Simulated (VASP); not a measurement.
GeCl5:

```xyz
6
Lattice="3.6872 0.0000 0.0000 -1.8436 3.1932 0.0000 0.0000 0.0000 18.4505" Properties=species:S:1:pos:R:3 pbc="T T T"
Ge    0.0000    0.0000    0.0000
Cl    1.8436    1.0644    3.1322
Cl    0.0000    0.0000    6.1508
Cl    1.8436    1.0644    9.2253
Cl    0.0000    0.0000   12.2997
Cl    1.8436    1.0644   15.3183
```

The cell was generated, and may not be a known phase.

```yaml
Program: VASP 6.6.1
Task: relaxation of cell and atoms
Functional: PBE
Potentials_or_basis: VASP PAW PBE potentials, release 64 (Ge_d, Cl)
Cutoff: 600 eV
k_mesh: 6 × 6 × 1
Occupations: gaussian, width 0.1 eV
Spin: no spin polarisation
```

At the start: pressure -4.9 GPa; volume 36.21 Å³/atom.

Problem. Where does the relaxation end?

Solution. Over 29 steps the energy falls by 932.0 meV/atom and the volume is 27.63 Å³/atom (-23.7 %); space group P-6m2 (No. 187, to 0.1 Å) before and after.

Step by step:
```tsv
step	energy change (eV)	largest force (eV/Å)	pressure (GPa)	volume (Å³)
1	0.0000	0.8294	-4.85	217.24
2	-1.1663	1.0482	-5.38	184.53
3	-2.8586	1.3096	9.45	106.14
4	-2.9070	1.4211	-2.43	134.95
5	-3.1138	1.4612	0.79	122.67
6	-3.1246	1.4533	1.96	119.48
7	-3.7821	1.0912	9.73	109.06
8	-3.7837	0.8579	11.42	107.55
9	-4.2791	0.1672	10.75	111.76
10	-4.5854	1.0931	11.03	118.06
11	-5.2345	0.3246	3.99	132.48
12	-5.3872	0.4629	0.82	143.10
13	-5.3955	0.4935	0.06	146.37
14	-5.3954	0.4987	-0.12	146.97
15	-5.4198	0.4622	-0.14	148.05
16	-5.4723	0.3460	-0.12	151.32
17	-5.4836	0.2490	0.01	157.95
18	-5.4940	0.2016	-0.09	155.23
19	-5.5194	0.1592	-0.06	155.81
20	-5.5664	0.0609	0.09	157.40
21	-5.5295	0.3718	0.86	159.96
22	-5.5729	0.1149	0.33	158.27
23	-5.5810	0.2131	-0.26	162.34
24	-5.5810	0.2109	-0.24	162.29
25	-5.5884	0.0907	-0.10	163.11
26	-5.5901	0.0491	0.02	163.62
27	-5.5902	0.0523	0.05	163.73
28	-5.5908	0.0478	0.04	164.25
29	-5.5921	0.0327	-0.01	165.80
```

Final structure:
```yaml
crystal:
  lattice:
    - [3.73262, 0.00000, 0.00000]
    - [-1.86631, 3.23254, 0.00000]
    - [0.00000, 0.00000, 13.74145]
  atoms:
    - { symbol: Ge, position: [0.00000, 0.00000, 0.00000] }
    - { symbol: Cl, position: [0.66667, 0.33333, 0.12017] }
    - { symbol: Cl, position: [0.00000, 0.00000, 0.36612] }
    - { symbol: Cl, position: [0.66667, 0.33333, 0.50000] }
    - { symbol: Cl, position: [0.00000, 0.00000, 0.63388] }
    - { symbol: Cl, position: [0.66667, 0.33333, 0.87983] }
```

Caveat: the volume moved by over 15 % at a fixed basis, so the end points are rough; this functional lacks dispersion, which binds layers or chains, so the pressure and a relaxed spacing across them are unreliable; an odd number of electrons without spin polarisation forces a metal; a magnetic or distorted state may lie lower.

Time and hardware: the PBE cell relaxation behind this (6 atoms in its input) took 16 min of wall time on one MPI rank of Intel Xeon 6975P-C (Granite Rapids). Launch command: `mpirun -np 1 vasp_std > vasp.out`. The host was shared with other jobs.
